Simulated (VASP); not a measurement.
# SrO (Fm-3m) in VASP: single point with PBEsol

Aim: the single point of SrO with PBEsol.

All numbers are computed with VASP 6.6.1; they aren't measurements. Logs are shortened: lines on timing, memory, paths and dates and some standing lists are left out, and cuts for length are marked.

## (1) The cell of the first run

The structure is cubic, space group Fm-3m (No. 225). The conventional cell has a = 5.133 Å, b = 5.133 Å, c = 5.133 Å, α = 90.00°, β = 90.00°, γ = 90.00°. Sr (site symmetry m-3m) has 6 O at 2.57 Å within 3.4 Å. Within 3.4 Å of O (site symmetry m-3m) lie 6 Sr at 2.57 Å.

## (2) Single point, PBEsol

The input, INCAR:

```
PREC = Accurate
ENCUT = 600
EDIFF = 1E-6
ISMEAR = -1
SIGMA = 0.01
LREAL = F
LASPH = T
NELM = 120
ALGO = Normal
ISIF = 2
LWAVE = F
LCHARG = F
GGA = PS
NBANDS = 15
GGA_COMPAT = F
```

The input, KPOINTS:

```
Automatic mesh
0
Gamma
  8 8 8
```

The input, POSCAR:

```
SrO
1.0
    0.0000000000      2.5663000000      2.5663000000
    2.5663000000      0.0000000000      2.5663000000
    2.5663000000      2.5663000000      0.0000000000
Sr O
1 1
Direct
    0.5000000000      0.5000000000      0.5000000000
    0.0000000000      0.0000000000      0.0000000000
```

Potentials or basis: VASP PAW PBE potentials, release 64 (Sr_sv, O).

Started as:

```bash
> cat potpaw_PBE.64/Sr_sv/POTCAR potpaw_PBE.64/O/POTCAR > POTCAR
> mpirun -np 1 vasp_std > vasp.out
```

OUTCAR:

```text
PREC = Accurate
   ENCUT = 600
   EDIFF = 1E-6
   ISMEAR = -1
   LREAL = F
   LASPH = T
   NELM = 120
   ISIF = 2
   GGA = PS

 ion  position               nearest neighbor table
   1  0.500  0.500  0.500-   2 2.57   2 2.57   2 2.57   2 2.57   2 2.57   2 2.57
   2  0.000  0.000  0.000-   1 2.57   1 2.57   1 2.57   1 2.57   1 2.57   1 2.57

  LATTYP: Found a face centered cubic cell.
 ALAT       =     5.1326000000

  Lattice vectors:

 A1 = (   0.0000000000,   2.5663000000,   2.5663000000)
 A2 = (   2.5663000000,   0.0000000000,   2.5663000000)
 A3 = (   2.5663000000,   2.5663000000,   0.0000000000)

Analysis of symmetry for initial positions (statically):
=====================================================================
 Subroutine PRICEL returns:
 Original cell was already a primitive cell.

 Routine SETGRP: Setting up the symmetry group for a
 face centered cubic supercell.

 Subroutine GETGRP returns: Found 48 space group operations
 (whereof 48 operations were pure point group operations)
 out of a pool of 48 trial point group operations.

The static configuration has the point symmetry O_h .

Analysis of symmetry for dynamics (positions and initial velocities):
=====================================================================
 Subroutine PRICEL returns:
 Original cell was already a primitive cell.

 Routine SETGRP: Setting up the symmetry group for a
 face centered cubic supercell.

 Subroutine GETGRP returns: Found 48 space group operations
 (whereof 48 operations were pure point group operations)
 out of a pool of 48 trial point group operations.

The dynamic configuration has the point symmetry O_h .

 Subroutine INISYM returns: Found 48 space group operations
 (whereof 48 operations are pure point group operations),
 and found     1 'primitive' translations

----------------------------------------------------------------------------------------

                                     Primitive cell

  volume of cell :      33.8028

  direct lattice vectors                    reciprocal lattice vectors
     0.000000000  2.566300000  2.566300000    -0.194833028  0.194833028  0.194833028
     2.566300000  0.000000000  2.566300000     0.194833028 -0.194833028  0.194833028
     2.566300000  2.566300000  0.000000000     0.194833028  0.194833028 -0.194833028

  length of vectors
     3.629296265  3.629296265  3.629296265     0.337460704  0.337460704  0.337460704

  position of ions in fractional coordinates (direct lattice)
     0.500000000  0.500000000  0.500000000
     0.000000000  0.000000000  0.000000000

[... 87 lines left out ...]
   NELECT =      16.0000    total number of electrons
   NUPDOWN=      -1.0000    fix difference up-down
   EMIN   =  10.00;   EMAX   =-10.00  energy-range for DOS
   EFERMI =   0.00;   METHOD = LEGACY
   ISMEAR =    -1;   SIGMA  =   0.01  broadening in eV -4-tet -1-fermi 0-gaus
   EFERMI_NEDOS =   21; number of points for ismear=-14 and -15
   IALGO  =     38    algorithm
   IMIX   =      4    mixing-type and parameters
     AMIX     =   0.40;   BMIX     =  1.00
     AMIX_MAG =   1.60;   BMIX_MAG =  1.00
  volume/ion in A,a.u.               =      16.90       114.06
  Fermi-wavevector in a.u.,A,eV,Ry     =   1.275843  2.410995 22.147245  1.627777
  Thomas-Fermi vector in A             =   2.408533
   LORBIT       =      0    0 simple, 1 ext, 2 COOP (PROOUT), +10 PAW based schemes
   GGA     = PS    functional components
   LHFCALC =     F    Hartree Fock is set to
   AEXX    =    0.0000 exact exchange contribution
   IVDW    =     0    specifies the selected vdW correction
   LEPSILON=     F    determine dielectric tensor
   LRPA    =     F    only Hartree local field effects (RPA)
 non-spin polarized calculation
  energy-cutoff  :      600.00
  volume of cell :       33.80
 maximum number of plane-waves:      1158
 NGX is ok and might be reduce to    30
   NGX = 15   NGY = 15   NGZ = 15

 number of electron      15.9999997 magnetization

 Free energy of the ion-electron system (eV)
  ---------------------------------------------------
  ext. energy  EPLUGINS =         0.00000000
  ---------------------------------------------------
  free energy    TOTEN  =       -12.64111127 eV

  energy without entropy =      -12.64111127  energy(sigma->0) =      -12.64111127

 E-fermi :   1.7300     XC(G=0): -10.3035

 val. band max:        1.5132293007   @ k =   0.0000   0.0000   0.0000
 cond. band min:       4.6657978924   @ k =   0.5000   0.5000   0.0000
 fundamental gap:      3.1525685917
 Fermi energy:         1.7299697692

 k-point     1 :       0.0000    0.0000    0.0000
  band No.  band energies     occupation
      1     -30.7039      2.00000
      2     -13.4915      2.00000
      3     -12.3508      2.00000
      4     -12.3508      2.00000
      5     -12.3508      2.00000
      6       1.5132      2.00000
      7       1.5132      2.00000
      8       1.5132      2.00000
      9       5.3753      0.00000
     10       7.6878      0.00000
     11       7.6878      0.00000
     12       7.6878      0.00000
     13       9.8953      0.00000
     14       9.8953      0.00000
[... 401 lines left out ...]
      2     -14.7055      2.00000
      3     -12.7582      2.00000
      4     -12.5915      2.00000
      5     -11.5226      2.00000
      6      -0.1046      2.00000
      7       0.6320      2.00000
      8       0.7133      2.00000
      9       7.8299      0.00000
     10       8.1801      0.00000
     11      10.8370      0.00000
     12      11.0475      0.00000
     13      13.1911      0.00000
     14      14.4576      0.00000
     15      14.8175      0.00000

 [... further k-points ...]

------------------------ aborting loop because EDIFF is reached ----------------------------------------

  FORCE on cell =-STRESS in cart. coord.  units (eV):
  Direction    XX          YY          ZZ          XY          YZ          ZX
  --------------------------------------------------------------------------------------
  -------------------------------------------------------------------------------------
  Total       -0.0015705     -0.0015705     -0.0015705      0.0000000      0.0000000     -0.0000000
  in kB       -0.0744400     -0.0744400     -0.0744400      0.0000000      0.0000000     -0.0000000
  external PRESSURE =      -0.0744400 kB  Pullay stress =       0.0000000 kB

 VOLUME and BASIS-vectors are now :
 -----------------------------------------------------------------------------
  energy-cutoff  :      600.00
  volume of cell :       33.80
      direct lattice vectors                 reciprocal lattice vectors
     0.000000000  2.566300000  2.566300000    -0.194833028  0.194833028  0.194833028
     2.566300000  0.000000000  2.566300000     0.194833028 -0.194833028  0.194833028
     2.566300000  2.566300000  0.000000000     0.194833028  0.194833028 -0.194833028

 POSITION                                       TOTAL-FORCE (eV/Angst)
 -----------------------------------------------------------------------------------
      2.56630      2.56630      2.56630         0.000000     -0.000000     -0.000000
      0.00000      0.00000      0.00000        -0.000000      0.000000      0.000000
 -----------------------------------------------------------------------------------
    total drift:                               -0.000000      0.000000      0.000000

  FREE ENERGIE OF THE ION-ELECTRON SYSTEM (eV)
  ---------------------------------------------------
  free  energy   TOTEN  =       -12.6411112731 eV

  energy  without entropy=      -12.6411112731  energy(sigma->0) =      -12.64111127
```

stdout:

```text
POSCAR found type information on POSCAR SrO
 POSCAR found :  2 types and       2 ions
 scaLAPACK will be used
 -----------------------------------------------------------------------------
|                                                                             |
|                                                                             |
|     You enforced a specific xc type in the INCAR file but a different       |
|     I HOPE YOU KNOW WHAT YOU ARE DOING!                                     |
|                                                                             |
 -----------------------------------------------------------------------------

 LDA part: xc-table for (Slater+PW92), standard interpolation
 POSCAR, INCAR and KPOINTS ok, starting setup
 FFT: planning ... GRIDC
 FFT: planning ... GRID_SOFT
 FFT: planning ... GRID
 WAVECAR not read
 entering main loop
```

Run time: 38 s. Hardware: 1 thread of Intel Xeon 8259CL, shared host; peak memory 0.15 GiB.

Results:

```
Free energy            : -12.6411 eV
Pressure               : 0.0 GPa
Band gap on the k mesh : 3.15 eV (least direct gap 3.24 eV)
```

Caveat: the PAW data sets were made with another functional, which shifts forces and pressure a little. A k mesh can miss the band edges.
